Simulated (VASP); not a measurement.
# W3C in VASP: notebook

Runs on W3C. Level: PBE. Tasks: relaxation of the atoms.

Everything below comes from runs of VASP 6.6.1. Logs are shortened: lines on timing, memory, paths and dates and some standing lists are left out, and cuts for length are marked.

## 1. The cell of the first run

The cell holds a slab with vacuum, 4 atoms: a = 2.855 Å, b = 2.855 Å, c = 19.445 Å, α = 90.00°, β = 90.00°, γ = 90.00°.

## 2. Relaxation of the atoms, PBE

File INCAR:

```
SYSTEM = W3C
ALGO = Normal
DIPOL = 0.5 0.5 0.356
EDIFF = 1E-6
EDIFFG = -0.025
ENCUT = 520
GGA = PE
IBRION = 2
IDIPOL = 3
ISIF = 2
ISMEAR = 0
LASPH = .TRUE.
LCHARG = .FALSE.
LDIPOL = .TRUE.
LREAL = .FALSE.
LWAVE = .FALSE.
NELM = 80
NSW = 36
PREC = Accurate
SIGMA = 0.1
```

File KPOINTS:

```
k-points
0
G
  9 9 1
  0 0 0
```

File POSCAR:

```
W3C
1.0
    2.8547213223      0.0000000000      0.0000000000
    0.0000000000      2.8547213223      0.0000000000
    0.0000000000      0.0000000000     19.4446427381
W C
3 1
Selective dynamics
Direct
    0.5000000000      0.5000000000      0.2057121879  F F F
    0.0000000000      0.0000000000      0.3071172995  F F F
    0.5000000000      0.5000000000      0.4085774599  F F F
    0.5000000000      0.6666666667      0.5032050663  F F T
```

Potentials or basis: VASP PAW PBE potentials, release 64 (W_sv, C).

Started as:

```sh
$ cat potpaw_PBE.64/W_sv/POTCAR potpaw_PBE.64/C/POTCAR > POTCAR
$ mpirun -np 1 vasp_std > vasp.out
```

OUTCAR:

```text
SYSTEM = W3C
   EDIFF = 1E-6
   EDIFFG = -0.025
   ENCUT = 520
   GGA = PE
   IBRION = 2
   ISIF = 2
   ISMEAR = 0
   LASPH = .TRUE.
   LREAL = .FALSE.
   NELM = 80
   NSW = 36
   PREC = Accurate

 ion  position               nearest neighbor table
   1  0.500  0.500  0.206-   2 2.82   2 2.82   2 2.82   2 2.82
   2  0.000  0.000  0.307-   1 2.82   1 2.82   1 2.82   1 2.82   3 2.82   3 2.82   3 2.82   3 2.82

   3  0.500  0.500  0.409-   4 1.90   2 2.82   2 2.82   2 2.82   2 2.82
   4  0.500  0.667  0.503-   3 1.90

  LATTYP: Found a simple tetragonal cell.
 ALAT       =     2.8547213223
 C/A-ratio  =     6.8113978714

  Lattice vectors:

 A1 = (   2.8547213223,   0.0000000000,   0.0000000000)
 A2 = (   0.0000000000,   2.8547213223,   0.0000000000)
 A3 = (   0.0000000000,   0.0000000000,  19.4446427381)

Analysis of symmetry for initial positions (statically):
=====================================================================
 Subroutine PRICEL returns:
 Original cell was already a primitive cell.

 Routine SETGRP: Setting up the symmetry group for a
 simple tetragonal supercell.

 Subroutine GETGRP returns: Found  2 space group operations
 (whereof  2 operations were pure point group operations)
 out of a pool of 16 trial point group operations.

The static configuration has the point symmetry C_1h.

Analysis of symmetry for dynamics (positions and initial velocities):
=====================================================================
 Subroutine PRICEL returns:
 Original cell was already a primitive cell.

 Routine SETGRP: Setting up the symmetry group for a
 simple tetragonal supercell.

 Subroutine GETGRP returns: Found  2 space group operations
 (whereof  2 operations were pure point group operations)
 out of a pool of 16 trial point group operations.

The dynamic configuration has the point symmetry C_1h.

Analysis of constrained symmetry for selective dynamics:
=====================================================================
 Subroutine PRICEL returns:
 Original cell was already a primitive cell.

 Routine SETGRP: Setting up the symmetry group for a
 simple tetragonal supercell.

[... 118 lines left out ...]
   NELECT =      46.0000    total number of electrons
   NUPDOWN=      -1.0000    fix difference up-down
   EMIN   =  10.00;   EMAX   =-10.00  energy-range for DOS
   EFERMI =   0.00;   METHOD = LEGACY
   ISMEAR =     0;   SIGMA  =   0.10  broadening in eV -4-tet -1-fermi 0-gaus
   EFERMI_NEDOS =   21; number of points for ismear=-14 and -15
   IALGO  =     38    algorithm
   IMIX   =      4    mixing-type and parameters
     AMIX     =   0.40;   BMIX     =  1.00
     AMIX_MAG =   1.60;   BMIX_MAG =  1.00
  volume/ion in A,a.u.               =      39.62       267.34
  Fermi-wavevector in a.u.,A,eV,Ry     =   1.083973  2.048411 15.986799  1.174997
  Thomas-Fermi vector in A             =   2.220051
   LORBIT       =      0    0 simple, 1 ext, 2 COOP (PROOUT), +10 PAW based schemes
   GGA     = PE    functional components
   LHFCALC =     F    Hartree Fock is set to
   AEXX    =    0.0000 exact exchange contribution
   IVDW    =     0    specifies the selected vdW correction
   LEPSILON=     F    determine dielectric tensor
   LRPA    =     F    only Hartree local field effects (RPA)
 conjugate gradient relaxation of ions
 non-spin polarized calculation
 Gauss-broadening in eV      SIGMA  =   0.10
  energy-cutoff  :      520.00
  volume of cell :      158.46
 maximum number of plane-waves:      4297
 NGX is ok and might be reduce to    24

 dipolmoment           0.000000      0.000000     -0.194084 electrons x Angstroem

--------------------------------------- Ionic step        1  -------------------------------------------

 number of electron      45.9999996 magnetization

 Free energy of the ion-electron system (eV)
  ---------------------------------------------------
  ext. energy  EPLUGINS =         0.00000000
  ---------------------------------------------------
  free energy    TOTEN  =       -40.25212109 eV

  energy without entropy =      -40.20896057  energy(sigma->0) =      -40.23054083

------------------------ aborting loop because EDIFF is reached ----------------------------------------

  FORCE on cell =-STRESS in cart. coord.  units (eV):
  Direction    XX          YY          ZZ          XY          YZ          ZX
  --------------------------------------------------------------------------------------
  -------------------------------------------------------------------------------------
  Total       -2.1461837     -4.5453524     -1.9932395      0.0000000      1.1937160      0.0000000
  in kB      -21.6995169    -45.9569006    -20.1531372      0.0000000     12.0693590      0.0000000
  external PRESSURE =     -29.2698516 kB  Pullay stress =       0.0000000 kB
[... 63 lines left out ...]
--------------------------------------- Ionic step        3  -------------------------------------------

 number of electron      45.9999996 magnetization

 dipolmoment           0.000000      0.000000      0.103795 electrons x Angstroem

 Free energy of the ion-electron system (eV)
  ---------------------------------------------------
  ext. energy  EPLUGINS =         0.00000000
  ---------------------------------------------------
  free energy    TOTEN  =       -40.28076249 eV

  energy without entropy =      -40.24144011  energy(sigma->0) =      -40.26110130

 E-fermi :  -0.2186     XC(G=0):  -5.8780

 val. band max:       -0.2260388732   @ k =   0.4444   0.4444   0.0000
 cond. band min:      -0.2121013217   @ k =   0.0000   0.2222   0.0000
 fundamental gap:      0.0139375515
 Fermi energy:        -0.2186246911

 k-point     1 :       0.0000    0.0000    0.0000
  band No.  band energies     occupation
      1     -74.0068      2.00000
      2     -73.8115      2.00000
      3     -73.3271      2.00000
      4     -38.5312      2.00000
      5     -38.0375      2.00000
      6     -37.9306      2.00000
[... 709 lines left out ...]
     26       1.9071      0.00000
     27       2.8104      0.00000

 [... further k-points ...]

------------------------ aborting loop because EDIFF is reached ----------------------------------------

 vacuum level on the upper side and lower side of the slab       (xc-potential included)         1.105        -1.140

  FORCE on cell =-STRESS in cart. coord.  units (eV):
  Direction    XX          YY          ZZ          XY          YZ          ZX
  --------------------------------------------------------------------------------------
  -------------------------------------------------------------------------------------
  Total       -1.6482139     -4.1892432     -0.0641962      0.0000000      1.5945587      0.0000000
  in kB      -16.6646708    -42.3563718     -0.6490716      0.0000000     16.1221776      0.0000000
  external PRESSURE =     -19.8900380 kB  Pullay stress =       0.0000000 kB
[... 19 lines left out ...]
  FREE ENERGIE OF THE ION-ELECTRON SYSTEM (eV)
  ---------------------------------------------------
  free  energy   TOTEN  =       -40.2807624927 eV

  energy  without entropy=      -40.2414401058  energy(sigma->0) =      -40.26110130

 reached required accuracy - stopping structural energy minimisation

 vacuum level on the upper side and lower side of the slab         6.774         4.469
```

OSZICAR:

```text
N       E                     dE             d eps       ncg     rms          rms(c)
DAV:   1     0.482483104539E+03    0.48248E+03   -0.29047E+04  1718   0.161E+03
DAV:   2    -0.214490762736E+02   -0.50393E+03   -0.49683E+03  1607   0.465E+02
DAV:   3    -0.433913523503E+02   -0.21942E+02   -0.20846E+02  1733   0.916E+01
DAV:   4    -0.444688343824E+02   -0.10775E+01   -0.10394E+01  1862   0.173E+01
[... 51 lines left out ...]
DAV:   4    -0.402809999202E+02   -0.22812E-03   -0.20495E-03  1787   0.349E-01    0.954E-02
DAV:   5    -0.402807685923E+02    0.23133E-03   -0.12594E-03  1739   0.267E-01    0.191E-02
DAV:   6    -0.402807639383E+02    0.46540E-05   -0.86596E-05  1722   0.625E-02    0.110E-02
DAV:   7    -0.402807627905E+02    0.11478E-05   -0.10231E-05  1505   0.276E-02    0.407E-03
DAV:   8    -0.402807624927E+02    0.29780E-06   -0.14517E-06   897   0.113E-02
   3 F= -.40280762E+02 E0= -.40261101E+02  d E =-.286414E-01
```

Run time: 6.7 min. Hardware: 1 thread of Intel Xeon (Emerald Rapids), shared host; peak memory 0.34 GiB.

What came out:

| Property | Result |
| --- | --- |
| Free energy | -40.2808 eV |
| Energy gained by relaxing | 7.2 meV/atom |
| Ionic steps | 3 |
| Band gap on the k mesh | zero (bands 23 and 24 overlap by 0.53 eV) |

Step by step:
| step | energy change (eV) | largest force on free atoms (eV/Å) | pressure (GPa) |
| --- | --- | --- | --- |
| 1 | 0.0000 | 1.0123 | -2.93 |
| 2 | -0.0283 | 0.1113 | -2.09 |
| 3 | -0.0286 | 0.0003 | -1.99 |

Final structure:
```yaml
crystal:
  lattice:
    - [2.85472, 0.00000, 0.00000]
    - [0.00000, 2.85472, 0.00000]
    - [0.00000, 0.00000, 19.44464]
  atoms:
    - { symbol: W, position: [0.50000, 0.50000, 0.20571] }
    - { symbol: W, position: [0.00000, 0.00000, 0.30712] }
    - { symbol: W, position: [0.50000, 0.50000, 0.40858] }
    - { symbol: C, position: [0.50000, 0.66667, 0.50042] }
```

Caveat: spin-orbit coupling is left out, which moves the levels of the heavy elements.

## 3. Relaxation of the atoms, PBE

File INCAR:

```
SYSTEM = W3C
ALGO = Normal ; DIPOL = 0.5 0.5 0.350
EDIFF = 1E-6 ; EDIFFG = -0.025
ENCUT = 520 ; GGA = PE
IBRION = 2 ; IDIPOL = 3
ISIF = 2 ; ISMEAR = 0
LASPH = .True. ; LCHARG = .False.
LDIPOL = .True. ; LREAL = .False.
LWAVE = .False. ; NELM = 80
NSW = 36 ; PREC = Accurate
SIGMA = 0.1
```

File KPOINTS:

```
k-points
0
Gamma
  9 9 1
  0 0 0
```

POSCAR: that of step 2 with these lines changed.

```diff
@@ -12,2 +12,2 @@
     0.5000000000      0.5000000000      0.4085774599  F F F
-    0.5000000000      0.6666666667      0.5032050663  F F T
+    0.6666666667      1.0000000000      0.4785196038  F F T
```

Potentials or basis: VASP PAW PBE potentials, release 64 (W_sv, C).

Started as:

```sh
$ cat potpaw_PBE.64/W_sv/POTCAR potpaw_PBE.64/C/POTCAR > POTCAR
$ mpirun -np 1 vasp_std > vasp.out
```

Run time: 11 min. Hardware: 1 thread of Intel Xeon 8481C, shared host; peak memory 0.34 GiB.

The run converged. Its results:

| Property | Result |
| --- | --- |
| Free energy | -41.7276 eV |
| Energy gained by relaxing | 27.4 meV/atom |
| Ionic steps | 3 |
| Band gap on the k mesh | zero (bands 23 and 24 overlap by 1.50 eV) |

The path:
| step | energy change (eV) | largest force on free atoms (eV/Å) | pressure (GPa) |
| --- | --- | --- | --- |
| 1 | 0.0000 | 1.6705 | -1.60 |
| 2 | -0.0943 | 0.6500 | -0.24 |
| 3 | -0.1096 | 0.0092 | 0.64 |

Final structure:
```
W C
1.0
     2.85472    0.00000    0.00000
     0.00000    2.85472    0.00000
     0.00000    0.00000   19.44464
W C
3 1
Direct
  0.50000 0.50000 0.20571
  0.00000 0.00000 0.30712
  0.50000 0.50000 0.40858
  0.66667 0.00000 0.47195
```

Levels at points of the mesh, in eV from the Fermi level:
```
           k point  band 21  band 22  band 23  band 24  band 25  band 26
(0.00, 0.00, 0.00)    -0.92    -0.31     0.34     0.59     1.37     1.58
```

Caveat: spin-orbit coupling is left out, which moves the levels of the heavy elements.

## 4. Relaxation of the atoms, PBE

File INCAR:

```
SYSTEM = W3C
  PREC = Accurate
  ENCUT = 520
  EDIFF = 1E-7
  ISMEAR = 0
  SIGMA = 0.1
  LREAL = .FALSE.
  LASPH = .TRUE.
  NELM = 60
  ALGO = Normal
  ISIF = 2
  LWAVE = .FALSE.
  LCHARG = .FALSE.
  LDIPOL = .TRUE.
  IDIPOL = 3
  DIPOL = 0.5 0.5 0.354
  GGA = PE
  IBRION = 2
  NSW = 36
  EDIFFG = -0.025
```

File KPOINTS:

```
regular mesh
0
G
  9 9 1
  0 0 0
```

POSCAR: that of step 3 with these lines changed.

```diff
@@ -12,2 +12,2 @@
     0.5000000000      0.5000000000      0.4085774599  F F F
-    0.6666666667      1.0000000000      0.4785196038  F F T
+    0.5000000000      0.8333333333      0.4960051397  F F T
```

Started as:

```sh
$ cat potpaw_PBE.64/W_sv/POTCAR potpaw_PBE.64/C/POTCAR > POTCAR
$ mpirun -np 1 vasp_std > vasp.out
```

Wall time 13 min (1 thread of Intel Xeon 8481C, shared host); peak memory 0.34 GiB.

It converged, with:

* Free energy: -40.8685 eV
* Energy gained by relaxing: 39.6 meV/atom
* Ionic steps: 4
* Band gap on the k mesh: zero (bands 23 and 24 overlap by 0.66 eV)

Step by step:
| step | energy change (eV) | largest force on free atoms (eV/Å) | pressure (GPa) |
| --- | --- | --- | --- |
| 1 | 0.0000 | 1.9885 | -3.49 |
| 2 | -0.1384 | 0.8096 | -2.07 |
| 3 | -0.1584 | 0.0309 | -1.19 |
| 4 | -0.1584 | 0.0241 | -1.24 |

Final structure:
```cif
data_structure
_symmetry_space_group_name_H-M 'P 1'
_symmetry_Int_Tables_number 1
_cell_length_a 2.8547
_cell_length_b 2.8547
_cell_length_c 19.4446
_cell_angle_alpha 90.000
_cell_angle_beta 90.000
_cell_angle_gamma 90.000
_cell_volume 158.46
loop_
_atom_site_label
_atom_site_type_symbol
_atom_site_fract_x
_atom_site_fract_y
_atom_site_fract_z
_atom_site_occupancy
W1 W 0.50000 0.50000 0.20571 1
W2 W 0.00000 0.00000 0.30712 1
W3 W 0.50000 0.50000 0.40858 1
C1 C 0.50000 0.83333 0.48868 1
```

Levels at points of the mesh, in eV from the Fermi level:
```tsv
k point	band 21	band 22	band 23	band 24	band 25	band 26
(0.00, 0.00, 0.00)	-0.64	-0.37	0.30	0.82	1.25	1.52
```

Caveat: spin-orbit coupling is left out, which moves the levels of the heavy elements.

## 5. Summary

```csv
cell,gap on the mesh (eV)
"atoms relaxed, atomic positions A",none
"atoms relaxed, atomic positions B",none
"atoms relaxed, atomic positions C",none
```

Alike in all rows: task relaxation of the atoms; level PBE; potentials or basis VASP PAW PBE potentials, release 64 (W_sv, C); no spin polarisation; k mesh 9 × 9 × 1; cutoff (eV) 520; smearing gaussian 0.1 eV.

Caveats: spin-orbit coupling is left out, which moves the levels of the heavy elements.

Total energies depend on the potentials used, so only differences within one code and one set of settings carry meaning.

The gap in the log of VASP goes by the Fermi energy; the results here count the filled bands.